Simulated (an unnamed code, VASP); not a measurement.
# Two plane-wave programs on HfO2

INCAR

```
ALGO = Normal
EDIFF = 1E-8
ENCUT = 520
GGA = CA
ISIF = 2
ISMEAR = -1
LASPH = True
LCHARG = False
LEFG = True
LREAL = False
LWAVE = False
NBANDS = 18
NELM = 60
PREC = Accurate
SIGMA = 0.02
```

KPOINTS

```
k-points
0
Gamma
  10 10 10
```

POSCAR

```
HfO2
1.0
    0.0000000000      2.5575000000      2.5575000000
    2.5575000000      0.0000000000      2.5575000000
    2.5575000000      2.5575000000      0.0000000000
Hf O
1 2
Direct
    0.0000000000      0.0000000000      0.0000000000
    0.2500000000      0.2500000000      0.2500000000
    0.7500000000      0.7500000000      0.7500000000
```

Input for the unnamed code:

```yaml
crystal:
  lattice:
    - [0.0, 2.5575, 2.5575]
    - [2.5575, 0.0, 2.5575]
    - [2.5575, 2.5575, 0.0]
  atoms:
    - { symbol: Hf, position: [0.0, 0.0, 0.0] }
    - { symbol: O, position: [0.25, 0.25, 0.25] }
    - { symbol: O, position: [0.75, 0.75, 0.75] }
kpoints:
  mp_grid: { grid: [10, 10, 10] }
scf:
  occupations: { method: fermi_dirac, width: 0.02 }
hamiltonian:
  xc: lda
  pseudopotentials: { kind: paw, frozen_core: stored }
output:
  forces: true
  stress: true
  populations: true
  efg: { quadrupole_moments_barn: { Hf: 3.365, O: -0.02558 } }
```

Alike in both runs: task electric field gradients; functional LDA; k mesh 10 × 10 × 10; occupations fermi-dirac, width 0.02 eV; no spin polarisation.

|  | VASP | unnamed code |
| --- | --- | --- |
| version | VASP 6.6.1 | unnamed code |
| potentials or method | VASP PAW LDA potentials, release 64 (Hf_pv, O) | plane-wave PAW, scalar-relativistic |
| plane-wave cutoff (eV) | 520 | 420 |
| valence electrons in the cell | 22 | 38 |

```csv
,VASP,unnamed code,unnamed code less VASP
gap on the k mesh at the Fermi level (eV),3.52,3.50,-0.019
pressure (GPa),-19.3,-16.5,+2.84
```

LDA's correlation is that of Perdew and Zunger in VASP and of Perdew and Wang (1992) in the unnamed code. VASP's potentials hold 22 valence electrons a cell and the unnamed code's 38, so a difference there can come from the potentials and not from the codes.

Neither program's run includes spin-orbit coupling.

How long it took:

- unnamed code: 6.7 s of wall time on 1 thread of an Intel Xeon at 2.5 GHz (Skylake/Cascade Lake), started by `dft run input.yaml --threads 1 --pin off --max-ram 3072MiB --backend cpu --events-out ev --progress --plain --runs-dir out`.

Each time is that of a single run on a shared host, so it is rough. A run may also have computed things that aren't shown. The unnamed code was a development build. These times show the scale of the cost.
